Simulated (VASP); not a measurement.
# SnO in VASP: single point with PBE+D3(BJ)

Aim: the single point of SnO with PBE+D3(BJ).

All numbers are computed with VASP 6.6.1; they aren't measurements. Logs are shortened: lines on timing, memory, paths and dates and some standing lists are left out, and cuts for length are marked.

**1. The cell of the first run**

The cell holds a slab with vacuum, 8 atoms: a = 3.940 Å, b = 3.376 Å, c = 22.827 Å, α = 90.00°, β = 90.00°, γ = 90.00°.

**2. Single point, PBE+D3(BJ) (layers slid over each other)**

The input, INCAR:

```
  PREC = Accurate
  ENCUT = 520
  EDIFF = 1E-6
  ISMEAR = 0
  SIGMA = 0.05
  LREAL = False
  LASPH = True
  NELM = 120
  ALGO = Normal
  ISIF = 2
  LWAVE = False
  LCHARG = False
  LDIPOL = True
  IDIPOL = 3
  DIPOL = 0.5 0.5 0.410
  GGA = PE
  IVDW = 12
  NBANDS = 50
  GGA_COMPAT = False
  NELMDL = -8
```

The input, KPOINTS:

```
regular mesh
0
Gamma
  7 8 1
```

The input, POSCAR:

```
SnO
1.0
    3.9397224397      0.0000000000      0.0000000000
    0.0000000000      3.3762906050      0.0000000000
    0.0000000000      0.0000000000     22.8268132960
Sn O
4 4
Direct
    0.1289478484      0.2500000000      0.3138154483
    0.6289478484      0.7500000000      0.1971365841
   -0.3710521516     -0.1250000000      0.6232500836
    0.1289478484      0.3750000000      0.5065712195
    0.4310521516      0.7500000000      0.2846288212
   -0.0689478484      0.2500000000      0.2263232112
   -0.0689478484      0.3750000000      0.5940634566
   -0.5689478484     -0.1250000000      0.5357578465
```

Potentials or basis: VASP PAW PBE potentials, release 64 (Sn_d, O).

On the command line:

```console
cat potpaw_PBE.64/Sn_d/POTCAR potpaw_PBE.64/O/POTCAR > POTCAR
mpirun -np 1 vasp_std > vasp.out
```

OUTCAR:

```text
PREC = Accurate
   ENCUT = 520
   EDIFF = 1E-6
   ISMEAR = 0
   LREAL = False
   LASPH = True
   NELM = 120
   ISIF = 2
   GGA = PE
   IVDW = 12
   NELMDL = -8
 IVDW          = 12

 ion  position               nearest neighbor table
   1  0.129  0.250  0.314-   6 2.14   5 2.17   5 2.17   2 3.72   2 3.72   2 3.72   2 3.72
   2  0.629  0.750  0.197-   5 2.14   6 2.17   6 2.17   1 3.72   1 3.72   1 3.72   1 3.72
   3  0.629  0.875  0.623-   8 2.14   7 2.17   7 2.17   4 3.72   4 3.72   4 3.72   4 3.72
   4  0.129  0.375  0.507-   7 2.14   8 2.17   8 2.17   3 3.72   3 3.72   3 3.72   3 3.72
   5  0.431  0.750  0.285-   2 2.14   1 2.17   1 2.17
   6  0.931  0.250  0.226-   1 2.14   2 2.17   2 2.17
   7  0.931  0.375  0.594-   4 2.14   3 2.17   3 2.17
   8  0.431  0.875  0.536-   3 2.14   4 2.17   4 2.17

  LATTYP: Found a simple orthorhombic cell.
 ALAT       =     3.3762906050
 B/A-ratio  =     1.1668789511
 C/A-ratio  =     6.7609148520

  Lattice vectors:

 A1 = (   0.0000000000,  -3.3762906050,   0.0000000000)
 A2 = (   3.9397224397,   0.0000000000,   0.0000000000)
 A3 = (   0.0000000000,   0.0000000000,  22.8268132960)

Analysis of symmetry for initial positions (statically):
=====================================================================
 Subroutine PRICEL returns:
 Original cell was already a primitive cell.

 Routine SETGRP: Setting up the symmetry group for a
 simple orthorhombic supercell.

 Subroutine GETGRP returns: Found  2 space group operations
 (whereof  1 operations were pure point group operations)
 out of a pool of  8 trial point group operations.

The static configuration has the point symmetry C_1 .
 The point group associated with its full space group is C_2 .

Analysis of symmetry for dynamics (positions and initial velocities):
=====================================================================
 Subroutine PRICEL returns:
 Original cell was already a primitive cell.

 Routine SETGRP: Setting up the symmetry group for a
 simple orthorhombic supercell.

 Subroutine GETGRP returns: Found  2 space group operations
 (whereof  1 operations were pure point group operations)
 out of a pool of  8 trial point group operations.

The dynamic configuration has the point symmetry C_1 .
 The point group associated with its full space group is C_2 .

 Subroutine INISYM returns: Found  2 space group operations
 (whereof  1 operations are pure point group operations),
 and found     1 'primitive' translations

----------------------------------------------------------------------------------------

[... 114 lines left out ...]
   ISMEAR =     0;   SIGMA  =   0.05  broadening in eV -4-tet -1-fermi 0-gaus
   EFERMI_NEDOS =   21; number of points for ismear=-14 and -15
   IALGO  =     38    algorithm
   IMIX   =      4    mixing-type and parameters
     AMIX     =   0.40;   BMIX     =  1.00
     AMIX_MAG =   1.60;   BMIX_MAG =  1.00
  volume/ion in A,a.u.               =      37.95       256.13
  Fermi-wavevector in a.u.,A,eV,Ry     =   1.049513  1.983292 14.986518  1.101478
  Thomas-Fermi vector in A             =   2.184479
   LORBIT       =      0    0 simple, 1 ext, 2 COOP (PROOUT), +10 PAW based schemes
   GGA     = PE    functional components
   LHFCALC =     F    Hartree Fock is set to
   AEXX    =    0.0000 exact exchange contribution
   IVDW    =    12    specifies the selected vdW correction
   LEPSILON=     F    determine dielectric tensor
   LRPA    =     F    only Hartree local field effects (RPA)
 non-spin polarized calculation
 Gauss-broadening in eV      SIGMA  =   0.05
  energy-cutoff  :      520.00
  volume of cell :      303.63
 maximum number of plane-waves:      8229
 NGX is ok and might be reduce to    30
   NGX = 15   NGY = 13   NGZ = 85

 dipolmoment           0.000000      0.000000      0.000306 electrons x Angstroem

 number of electron      80.0000010 magnetization

 dipolmoment           0.000000      0.000000     -0.000004 electrons x Angstroem

 Free energy of the ion-electron system (eV)
  ---------------------------------------------------
  ext. energy  EPLUGINS =         0.00000000
  ---------------------------------------------------
  free energy    TOTEN  =       -44.75951909 eV

  energy without entropy =      -44.75951909  energy(sigma->0) =      -44.75951909

 E-fermi :   0.0800     XC(G=0):  -5.6066

 val. band max:       -0.1444890506   @ k =   0.2857   0.3750   0.0000
 cond. band min:       2.1012801310   @ k =   0.4286   0.0000   0.0000
 fundamental gap:      2.2457691816
 Fermi energy:         0.0800137179

 k-point     1 :       0.0000    0.0000    0.0000
  band No.  band energies     occupation
      1     -20.8230      2.00000
      2     -20.8224      2.00000
      3     -20.5143      2.00000
      4     -20.5142      2.00000
      5     -20.4501      2.00000
      6     -20.4497      2.00000
[... 1049 lines left out ...]
     49       6.4933      0.00000
     50       6.8557      0.00000

------------------------ aborting loop because EDIFF is reached ----------------------------------------

 vacuum level on the upper side and lower side of the slab       (xc-potential included)        -0.132        -0.129

 Edisp (eV)   -1.29926

 E8    (eV) :    -0.5766

  FORCE on cell =-STRESS in cart. coord.  units (eV):
  Direction    XX          YY          ZZ          XY          YZ          ZX
  --------------------------------------------------------------------------------------
  -------------------------------------------------------------------------------------
  Total       0.08549     0.14282     0.10160     0.00000     0.05447     0.00000
  in kB       0.45110     0.75362     0.53610     0.00000     0.28743     0.00000
  external pressure =        0.58 kB  Pullay stress =        0.00 kB

 VOLUME and BASIS-vectors are now :
 -----------------------------------------------------------------------------
  energy-cutoff  :      520.00
  volume of cell :      303.63
      direct lattice vectors                 reciprocal lattice vectors
     3.939722440  0.000000000  0.000000000     0.253824988  0.000000000  0.000000000
     0.000000000  3.376290605  0.000000000     0.000000000  0.296183035  0.000000000
     0.000000000  0.000000000 22.826813296     0.000000000  0.000000000  0.043808130

 POSITION                                       TOTAL-FORCE (eV/Angst)
 -----------------------------------------------------------------------------------
      0.50802      0.84407      7.16341        -0.035169     -0.006438      0.110430
      2.47788      2.53222      4.50000        -0.027063     -0.000870     -0.074401
      2.47788      2.95425     14.22681        -0.027063      0.000870      0.074401
      0.50802      1.26611     11.56341        -0.035169      0.006438     -0.110430
      1.69823      2.53222      6.49717         0.038841     -0.005203      0.019508
      3.66809      0.84407      5.16624         0.023391      0.001412     -0.015447
      3.66809      1.26611     13.56058         0.023391     -0.001412      0.015447
      1.69823      2.95425     12.22964         0.038841      0.005203     -0.019508
 -----------------------------------------------------------------------------------
    total drift:                               -0.001220     -0.000000     -0.000175

  FREE ENERGIE OF THE ION-ELECTRON SYSTEM (eV)
  ---------------------------------------------------
  free  energy   TOTEN  =       -46.0587834428 eV

  energy  without entropy=      -46.0587834428  energy(sigma->0) =      -46.05878344

 vacuum level on the upper side and lower side of the slab         4.996         5.000
```

OSZICAR:

```text
N       E                     dE             d eps       ncg     rms          rms(c)
DAV:   1     0.967406507445E+03    0.96741E+03   -0.37933E+04  2120   0.184E+03
DAV:   2     0.139308002481E+03   -0.82810E+03   -0.79794E+03  2208   0.518E+02
DAV:   3    -0.381961927554E+02   -0.17750E+03   -0.17188E+03  2416   0.224E+02
[... 19 lines left out ...]
DAV:  23    -0.447595101796E+02   -0.25502E-04   -0.14447E-06  1560   0.985E-03    0.241E-03
DAV:  24    -0.447595161777E+02   -0.59981E-05   -0.67366E-07  1450   0.896E-03    0.910E-04
DAV:  25    -0.447595178719E+02   -0.16942E-05   -0.23475E-07  1434   0.477E-03    0.387E-04
DAV:  26    -0.447595190434E+02   -0.11715E-05   -0.21053E-07  1390   0.370E-03    0.403E-04
DAV:  27    -0.447595190904E+02   -0.46984E-07   -0.75301E-08  1442   0.244E-03
   1 F= -.46058783E+02 E0= -.46058783E+02  d E =-.353697E-11
```

stdout:

```text
POSCAR found type information on POSCAR SnO
 POSCAR found :  2 types and       8 ions
 scaLAPACK will be used
 LDA part: xc-table for (Slater+PW92), standard interpolation
 POSCAR, INCAR and KPOINTS ok, starting setup
 FFT: planning ... GRIDC
 FFT: planning ... GRID_SOFT
 FFT: planning ... GRID
 WAVECAR not read
 entering main loop
```

It took 7.1 min on 1 thread of Oxide Virtual Turin-like, shared host; peak memory 0.5 GiB.

Results:

- Free energy: -46.0588 eV
- Largest force: 0.116 eV/Å
- Band gap on the k mesh: 2.25 eV (least direct gap 2.38 eV)
- Dispersion energy per atom: -0.162 eV

Forces in eV/Å, atoms in the order of the input:
```
Sn  -0.035 -0.006  0.110
Sn  -0.027 -0.001 -0.074
Sn  -0.027  0.001  0.074
Sn  -0.035  0.006 -0.110
O    0.039 -0.005  0.020
O    0.023  0.001 -0.015
O    0.023 -0.001  0.015
O    0.039  0.005 -0.020
```

Levels at points of the mesh, in eV from the valence-band top:
| k point | band 38 | band 39 | band 40 | band 41 | band 42 | band 43 |
| --- | --- | --- | --- | --- | --- | --- |
| (0.00, 0.00, 0.00) | -1.46 | -0.56 | -0.17 | 3.20 | 3.50 | 3.55 |
| (0.00, 0.50, 0.00) | -0.41 | -0.41 | -0.13 | 2.26 | 2.50 | 2.53 |

Caveat: the cell differs from its parent crystal (layers slid over each other); spin-orbit coupling is left out, which moves the levels of the heavy elements.
